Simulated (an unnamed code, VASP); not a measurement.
Two plane-wave programs on K4BeCl3

```
K Be Cl
1.0
    -3.91315    3.91315    3.91315
     3.91315   -3.91315    3.91315
     3.91315    3.91315   -3.91315
K Be Cl
4 1 3
Direct
  0.50000 0.50000 0.50000
  0.00000 0.00000 0.50000
  0.00000 0.50000 0.00000
  0.50000 0.00000 0.00000
  0.00000 0.00000 0.00000
  0.00000 0.50000 0.50000
  0.50000 0.00000 0.50000
  0.50000 0.50000 0.00000
```

Alike in both runs: functional PBE; k mesh 8 × 8 × 8; occupations gaussian, width 0.1 eV; no spin polarisation.

The unnamed code relaxed the structure, and its values are those at the end. VASP's run is a single point on that final structure, the one shown.

|  | VASP | unnamed code |
| --- | --- | --- |
| version | VASP 6.6.1 | unnamed code |
| potentials or method | VASP PAW PBE potentials, release 64 (K_sv, Be, Cl) | scalar-relativistic, plane waves, PAW |
| plane-wave cutoff (eV) | 520 | 420 |
| valence electrons in the cell | 59 | 59 |

```csv
,VASP,unnamed code,unnamed code less VASP
gap on the k mesh at the Fermi level (eV),none,none,-
pressure (GPa),0.0,0.0,0.00
```

A gap of «none» marks a metal or a gap that the smearing closes.

Time and hardware:

|  | unnamed code | VASP |
| --- | --- | --- |
| wall time | 56 s | not given |
| run on | 1 thread | 1 core |
| processor | Arm Neoverse V2 | Intel Xeon Platinum 8559C (Emerald Rapids) |
| launch command | `dft run input.yaml --threads 1 --pin off --max-ram 2048MiB --backend cpu --events-out ev --progress --plain --runs-dir out` | `mpirun -np 1 vasp_std > vasp.out` |

Each time is that of a single run on a host shared with other jobs, which can slow it. The unnamed code's time covers its whole relaxation, of 4 steps. The unnamed code was a development build. These times show the scale of the cost.
